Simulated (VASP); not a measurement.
Input of a VASP 6.6.1 run:

The input POSCAR:

```
MgF2
1.0
    4.6012175371      0.0000000000      0.0000000000
    0.0000000000      4.6012175371      0.0000000000
    0.0000000000      0.0000000000      3.0422834516
Mg F
2 4
Direct
    0.0000000000      0.0000000000      0.0000000000
    0.5000000000      0.5000000000      0.5000000000
    0.3024831210      0.3024831210      0.0000000000
    0.1975168790      0.8024831210      0.5000000000
    0.6975168790      0.6975168790      0.0000000000
    0.8024831210      0.1975168790      0.5000000000
```

Contents of INCAR.step1:

```
SYSTEM = MgF2
PREC = Accurate ; ENCUT = 520
EDIFF = 1E-5 ; ISMEAR = 0
SIGMA = 0.05 ; LREAL = .False.
LASPH = .True. ; NELM = 120
ALGO = Normal ; ISIF = 2
LWAVE = .True. ; LCHARG = .False.
GGA = PE ; NBANDS = 25
GGA_COMPAT = .False.
```

INCAR.step2

```
SYSTEM = MgF2
PREC = Accurate ; ENCUT = 520
EDIFF = 1E-6 ; ISMEAR = 0
SIGMA = 0.05 ; LREAL = .False.
LASPH = .True. ; NELM = 120
ALGO = Normal ; ISIF = 2
LWAVE = .False. ; LCHARG = .False.
GGA = PE ; LHFCALC = .True.
AEXX = 0.1 ; HFSCREEN = 0.20787
PRECFOCK = Normal ; ISTART = 1
NBANDS = 25 ; GGA_COMPAT = .False.
```

File KPOINTS:

```
Automatic mesh
0
Gamma
  4 4 4
  0 0 0
```

Potentials or basis: VASP PAW PBE potentials, release 64 (Mg, F).

The run is started by

```sh
$ cat potpaw_PBE.64/Mg/POTCAR potpaw_PBE.64/F/POTCAR > POTCAR
$ cp INCAR.step1 INCAR
$ mpirun -np 1 vasp_std > vasp.out
$ cp INCAR.step2 INCAR
$ mpirun -np 1 vasp_std > vasp.out
```

**Question.** Predict the pressure.

**Answer.** 3.8 GPa.

**Question.** Estimate the largest force.

**Answer.** 0.020 eV/Å.

**Question.** Estimate the band gap on the k mesh.

**Answer.** 8.09 eV.

Stress tensor (GPa, compression positive):
```
3.84 0.00 0.00
0.00 3.84 0.00
0.00 0.00 3.70
```

Caveat: the k points lie up to 0.52 Å⁻¹ apart; the PAW data sets were made with another functional, which shifts forces and pressure a little.

A run of the VASP calculation behind this (6 atoms in its input) took 20 min (wall time) on one MPI rank of Intel Xeon 6975P-C (Granite Rapids). The host was shared with other jobs, which can slow a run.
